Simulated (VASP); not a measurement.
Here is a VASP 6.6.1 calculation.

INCAR

```
  ALGO = Fast
  EDIFF = 1E-6
  ENCUT = 520
  GGA = PS
  ISIF = 2
  ISMEAR = 0
  LASPH = T
  LCHARG = F
  LREAL = F
  LWAVE = F
  NBANDS = 26
  NELM = 80
  PREC = Accurate
  SIGMA = 0.15
```

Contents of KPOINTS:

```
k-points
0
Gamma
  12 12 12
```

File POSCAR:

```
Sc3Al
1.0
    4.3747949987      0.0000000000      0.0000000000
    0.0000000000      4.3747949987      0.0000000000
    0.0000000000      0.0000000000      4.3747949987
Sc Al
3 1
Direct
    0.5000000000      0.0000000000      0.5000000000
    0.0000000000      0.4542835721      0.5000000000
    0.5000000000      0.5457164279      0.0000000000
    0.0000000000      0.0000000000      0.0000000000
```

Potentials or basis: VASP PAW PBE potentials, release 64 (Sc_sv, Al).

The run is started by

```sh
$ cat potpaw_PBE.64/Sc_sv/POTCAR potpaw_PBE.64/Al/POTCAR > POTCAR
$ mpirun -np 1 vasp_std > vasp.out
```

Problem. Estimate the pressure.

Solution. 0.6 GPa.

Problem. Estimate the band gap on the k mesh.

Solution. Zero (bands 18 and 19 overlap by 1.40 eV).

Problem. Estimate the largest force.

Solution. 1.203 eV/Å.

Forces in eV/Å, atoms in the order of the input:
```
Sc   0.000  0.000  0.000
Sc   0.000  1.203  0.000
Sc   0.000 -1.203  0.000
Al   0.000  0.000  0.000
```

Caveat: the cell differs from its parent crystal (atoms displaced along a vibrational mode); the PAW data sets were made with another functional, which shifts forces and pressure a little.

The PBEsol single point behind this (4 atoms in its input) took 8 min (wall time) on one MPI rank of Intel Xeon Platinum 8375C (Ice Lake). The host was shared with other jobs.
